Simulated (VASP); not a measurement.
Crystal: Hf.

```
CELL_PARAMETERS angstrom
0.00000 3.11458 3.11458
3.11458 0.00000 3.11458
3.11458 3.11458 0.00000
ATOMIC_POSITIONS crystal
Hf 0.12500 0.12500 0.12500
Hf 0.87500 0.87500 0.87500
```

This isn't the form of Hf at room conditions, which is hcp.

| Quantity | Value |
| --- | --- |
| Program | VASP 6.6.1 |
| Task | relaxation of cell and atoms |
| Functional | r2SCAN |
| Potentials or basis | VASP PAW PBE potentials, release 64 (Hf_pv) |
| Cutoff | 600 eV |
| k mesh | 9 × 9 × 9 |
| Occupations | fermi-dirac, width 0.1 eV |
| Spin | no spin polarisation |

At the start: pressure 2.9 GPa; volume 30.21 Å³/atom.

Q: How do energy, volume and symmetry change on relaxing?

A: Over 4 steps the energy falls by 29.0 meV/atom and the volume is 33.72 Å³/atom (+11.6 %); space group Fd-3m (No. 227, to 0.1 Å) before and after.

The path:
| step | energy change (eV) | largest force (eV/Å) | pressure (GPa) | volume (Å³) |
| --- | --- | --- | --- | --- |
| 1 | 0.0000 | 0.0000 | 2.88 | 60.43 |
| 2 | -0.0531 | 0.0000 | 0.75 | 65.30 |
| 3 | -0.0578 | 0.0000 | -0.12 | 67.81 |
| 4 | -0.0580 | 0.0000 | 0.00 | 67.43 |

Final structure:
```yaml
crystal:
  lattice:
    - [0.00000, 3.23056, 3.23056]
    - [3.23056, 0.00000, 3.23056]
    - [3.23056, 3.23056, 0.00000]
  atoms:
    - { symbol: Hf, position: [0.12500, 0.12500, 0.12500] }
    - { symbol: Hf, position: [0.87500, 0.87500, 0.87500] }
```

Caveat: the PAW data sets were made with another functional, which shifts forces and pressure a little.

Cost: the r2SCAN cell relaxation behind this (2 atoms in its input) needed 3.9 min of wall time on one MPI rank of Intel Xeon 6975P-C (Granite Rapids). The command was `mpirun -np 1 vasp_std > vasp.out`. The host was shared with other jobs.
